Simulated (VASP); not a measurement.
# In2O3: relaxation of cell and atoms with PBE

The system is In2O3.

```
In O
1.0
    -2.84145    4.92333   -0.08481
    -5.50554    0.10240   -0.09121
    -2.70189    1.63532    4.83271
In O
4 6
Direct
  0.15971 0.13160 0.55849
  0.34629 0.35664 0.94353
  0.85881 0.86002 0.43216
  0.64525 0.62754 0.09717
  0.24123 0.96000 0.23827
  0.52823 0.26251 0.24429
  0.96784 0.54182 0.24198
  0.76041 0.04723 0.74999
  0.44519 0.75797 0.73978
  0.04704 0.45466 0.75432
```

```json
{"Program": "VASP 6.6.1", "Task": "relaxation of cell and atoms", "Functional": "PBE", "Potentials or basis": "VASP PAW PBE potentials, release 64 (In_d, O)", "Cutoff": "600 eV", "k mesh": "4 × 4 × 4", "Occupations": "gaussian, width 0.1 eV", "Spin": "no spin polarisation", "Dipole correction": "no", "Further INCAR settings": "ALGO = Normal; EDIFF = 1e-06; IBRION = 2; EDIFFG = -0.025; NSW = 80; ISIF = 3"}
```

```
Relaxed volume                        : 13.27 Å³/atom
Relaxed cell                          : a = 5.578 Å, b = 5.581 Å, c = 5.880 Å, α = 61.69°, β = 61.73°, γ = 60.00°
Space group after relaxing (to 0.1 Å) : R-3c (No. 167)
Energy gained by relaxing             : 50.7 meV/atom
Ionic steps                           : 14
Pressure after relaxing               : 0.0 GPa
Largest force after relaxing          : 0.020 eV/Å
Band gap on the k mesh                : 0.95 eV (least direct gap 1.03 eV)
```

Forces on the atoms (eV/Å):
```
In  -0.002 -0.001 -0.005
In   0.002 -0.010  0.001
In  -0.004  0.006 -0.001
In   0.005  0.002  0.002
O    0.005  0.007  0.003
O    0.014  0.000 -0.008
O   -0.008 -0.001  0.003
O    0.002 -0.020 -0.006
O   -0.010  0.008  0.009
O   -0.003  0.009  0.003
```

Step by step:
```
step  energy change (eV)  largest force (eV/Å)  pressure (GPa)  volume (Å³)
   1              0.0000                2.2036            3.23       131.12
   2             -0.3771                0.4156           -3.79       136.18
   3             -0.3840                0.5234           -3.10       135.52
   4             -0.4574                0.3681            1.49       131.43
   5             -0.4584                0.3342            0.98       131.85
   6             -0.4865                0.2700            0.35       132.33
   7             -0.4923                0.3217           -0.04       132.68
   8             -0.5033                0.1042           -0.20       132.82
   9             -0.5039                0.1030           -0.25       132.87
  10             -0.5062                0.0556            0.26       132.43
  11             -0.5062                0.0551            0.26       132.42
  12             -0.5069                0.0377           -0.11       132.76
  13             -0.5069                0.0374           -0.12       132.75
  14             -0.5073                0.0205           -0.04       132.68
```

Final structure:
```cif
data_structure
_symmetry_space_group_name_H-M 'P 1'
_symmetry_Int_Tables_number 1
_cell_length_a 5.5784
_cell_length_b 5.5807
_cell_length_c 5.8800
_cell_angle_alpha 61.690
_cell_angle_beta 61.728
_cell_angle_gamma 60.001
_cell_volume 132.68
loop_
_atom_site_label
_atom_site_type_symbol
_atom_site_fract_x
_atom_site_fract_y
_atom_site_fract_z
_atom_site_occupancy
In1 In 0.14283 0.14291 0.57140 1
In2 In 0.35737 0.35698 0.92857 1
In3 In 0.85710 0.85703 0.42858 1
In4 In 0.64277 0.64308 0.07132 1
O1 O 0.24977 0.95393 0.24961 1
O2 O 0.54619 0.25043 0.25057 1
O3 O 0.95368 0.54629 0.24993 1
O4 O 0.75044 0.04596 0.75055 1
O5 O 0.45364 0.74977 0.74951 1
O6 O 0.04621 0.45361 0.74997 1
```

Levels at points of the mesh, in eV from the valence-band top:
```csv
k point,band 41,band 42,band 43,band 44,band 45,band 46,band 47,band 48
"(0.00, 0.00, 0.00)",-0.24,-0.23,-0.07,-0.07,0.95,5.31,5.84,6.94
"(0.50, 0.00, 0.00)",-0.71,-0.71,-0.06,-0.06,4.61,4.62,5.53,5.54
"(0.00, 0.50, 0.00)",-0.71,-0.71,-0.06,-0.06,4.61,4.62,5.53,5.53
"(0.50, 0.50, 0.00)",-0.52,-0.34,-0.09,-0.04,4.80,5.18,6.04,6.19
"(0.00, 0.00, 0.50)",-0.18,-0.18,-0.18,-0.18,4.09,4.09,6.71,6.71
"(0.50, 0.00, 0.50)",-0.52,-0.34,-0.09,-0.04,4.79,5.18,6.05,6.20
"(0.00, 0.50, 0.50)",-0.52,-0.34,-0.09,-0.04,4.79,5.17,6.05,6.20
"(0.50, 0.50, 0.50)",-0.71,-0.71,-0.06,-0.06,4.61,4.61,5.53,5.54
```

It took 110 min on 1 thread of AMD EPYC 9755 128-Core Processor (shared host), peak memory 0.44 GiB.

Caveat: spin-orbit coupling is left out, which moves the levels of the heavy elements. PBE usually gives volumes a little too large and moduli too small.
